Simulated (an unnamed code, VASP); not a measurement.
**One calculation of C, two programs**

```xyz
4
Lattice="2.4830 0.0000 0.0000 -1.2415 2.1504 0.0000 0.0000 0.0000 4.1359" Properties=species:S:1:pos:R:3 pbc="T T T"
C     0.0000    1.4336   -0.0007
C     1.2415    0.7168    2.0672
C     0.0000    1.4336    1.5475
C     1.2415    0.7168    3.6155
```

Alike in both runs: task single point; functional LDA; k mesh 9 × 9 × 6; no spin polarisation.

|  | VASP | unnamed code |
| --- | --- | --- |
| version | VASP 6.6.1 | unnamed code |
| potentials or method | VASP PAW LDA potentials, release 64 (C), cutoff 520 eV | scalar-relativistic, plane waves, PAW |
| occupations | gaussian, width 0.01 eV | fixed |
| valence electrons in the cell | 16 | 16 |

|  | VASP | unnamed code | unnamed code less VASP |
| --- | --- | --- | --- |
| gap on the k mesh at the Fermi level (eV) | 3.01 | 3.03 | +0.023 |
| least direct gap on the mesh (eV) | 4.97 | 4.97 | +0.004 |

LDA's correlation is that of Perdew and Zunger in VASP and of Perdew and Wang (1992) in the unnamed code.

Time and hardware:

- unnamed code: 0.35 s of wall time on 4 threads of an Intel Xeon 6975P-C (Granite Rapids), started by `dft run input.yaml --threads 4 --pin off --max-ram 10240MiB --backend cpu --events-out ev --progress --plain --runs-dir out`.

Each time is that of a single run on a shared host, so it is rough. A time includes anything else that the run computed. The unnamed code was a development build.
